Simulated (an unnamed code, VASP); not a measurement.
**As: VASP beside the unnamed code**

```
As
1.0
    -1.38324    1.38324    5.70889
     1.38324   -1.38324    5.70889
     1.38324    1.38324   -5.70889
As
2
Direct
  0.10872 0.10872 0.00000
  0.89128 0.89128 0.00000
```

Alike in both runs: functional PBE; k mesh 18 × 18 × 18; occupations gaussian, width 0.1 eV; no spin polarisation.

The unnamed code relaxed the structure, and its values are those at the end. VASP's run is a single point on that final structure, the one shown.

|  | VASP | unnamed code |
| --- | --- | --- |
| version | VASP 6.6.1 | unnamed code |
| potentials or method | VASP PAW PBE potentials, release 64 (As), cutoff 520 eV | scalar-relativistic, plane waves, PAW |
| valence electrons in the cell | 10 | 30 |

|  | VASP | unnamed code | unnamed code less VASP |
| --- | --- | --- | --- |
| gap on the k mesh at the Fermi level (eV) | none | none | - |
| pressure (GPa) | 0.2 | 0.0 | -0.20 |
| rms of the force components (eV/Å) | 0.030 | 0.006 | -0.0242 |

A gap of «none» marks a metal or a gap that the smearing closes. VASP's potentials hold 10 valence electrons a cell and the unnamed code's 30, so a difference there can come from the potentials and not from the codes.

How long it took:

- unnamed code: 64 s of wall time on 2 threads of an Arm Neoverse V1, started by `dft run input.yaml --threads 2 --pin off --max-ram 5120MiB --backend cpu --events-out ev --progress --plain --runs-dir out`.

Each time is that of a single run on a shared host, so it is rough. The unnamed code's time covers its whole relaxation, of 6 steps. The unnamed code was a development build.
